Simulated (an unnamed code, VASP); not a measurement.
## Two plane-wave programs on Tc

POSCAR

```
Tc
1.0
    0.0000000000      1.9500000000      1.9500000000
    1.9500000000      0.0000000000      1.9500000000
    1.9500000000      1.9500000000      0.0000000000
Tc
1
Direct
    0.0000000000      0.0000000000      0.0000000000
```

The input INCAR.step1:

```
SYSTEM = Tc
PREC = Accurate ; ENCUT = 520
EDIFF = 1E-5 ; ISMEAR = -1
SIGMA = 0.05 ; LREAL = .False.
LASPH = .True. ; NELM = 100
ALGO = Normal ; ISIF = 2
LWAVE = .True. ; NBANDS = 12
GGA = PE
```

INCAR.step2

```
SYSTEM = Tc
PREC = Accurate ; ENCUT = 520
EDIFF = 1E-6 ; ISMEAR = -1
SIGMA = 0.05 ; LREAL = .False.
LASPH = .True. ; NELM = 100
ALGO = Normal ; ISIF = 2
LWAVE = .False. ; LCHARG = .True.
METAGGA = R2SCAN ; LHFCALC = .True.
AEXX = 0.25 ; LMIXTAU = .True.
PRECFOCK = Normal ; LELF = .True.
LVHAR = .True. ; NBANDS = 12
ISTART = 1
```

KPOINTS

```
regular mesh
0
Gamma
  7 7 7
  0 0 0
```

input.yaml

```yaml
crystal:
  lattice:
    - [0.0, 1.95, 1.95]
    - [1.95, 0.0, 1.95]
    - [1.95, 1.95, 0.0]
  atoms:
    - { symbol: Tc, position: [0.0, 0.0, 0.0] }
hamiltonian:
  xc: r2scan0
  pseudopotentials: { kind: paw }
kpoints:
  mp_grid: { grid: [7, 7, 7] }
scf:
  occupations: { method: fermi_dirac, width: 0.05 }
  n_extra_bands: 6
output:
  forces: true
  stress: true
  eigenvalues: true
  dos: { projected: true, de: 0.05 }
```

Alike in both runs: functional r2SCAN0; k mesh 7 × 7 × 7; occupations fermi-dirac, width 0.05 eV; no spin polarisation.

|  | VASP | unnamed code |
| --- | --- | --- |
| version | VASP 6.6.1 | unnamed code |
| potentials or method | VASP PAW PBE potentials, release 64 (Tc_pv) | unnamed-code PAW earlier set |
| plane-wave cutoff (eV) | 520 | 500 |
| valence electrons in the cell | 13 | 15 |
| task | single point | projected density of states |

The unnamed code gave:

```
gap on the k mesh at the Fermi level (eV) : none
pressure (GPa)                            : -20.3
```

Q: What did VASP give for the same quantities?

A: gap on the k mesh at the Fermi level (eV): none; pressure (GPa): -20.6.

VASP's potentials were made for PBE, not for r2SCAN0. A gap of «none» marks a metal or a gap that the smearing closes. VASP's potentials hold 13 valence electrons a cell and the unnamed code's 15, so a difference there can come from the potentials and not from the codes.

The k mesh is coarse, so the values compare programs but aren't converged.

Cost of the runs:

|  | VASP | unnamed code |
| --- | --- | --- |
| wall time | not given | 25 s |
| run on | 1 core | 2 threads |
| processor | Intel Xeon 6975P-C (Granite Rapids) | Arm Neoverse V1 |
| launch command | `mpirun -np 1 vasp_std > vasp.out` | `dft run input.yaml --threads 2 --pin off --max-ram 5632MiB --backend cpu --events-out ev --progress --plain --runs-dir out` |

Each time is that of a single run on a host shared with other jobs, which can slow it. A run may also have computed things that aren't shown. The unnamed code was a development build.
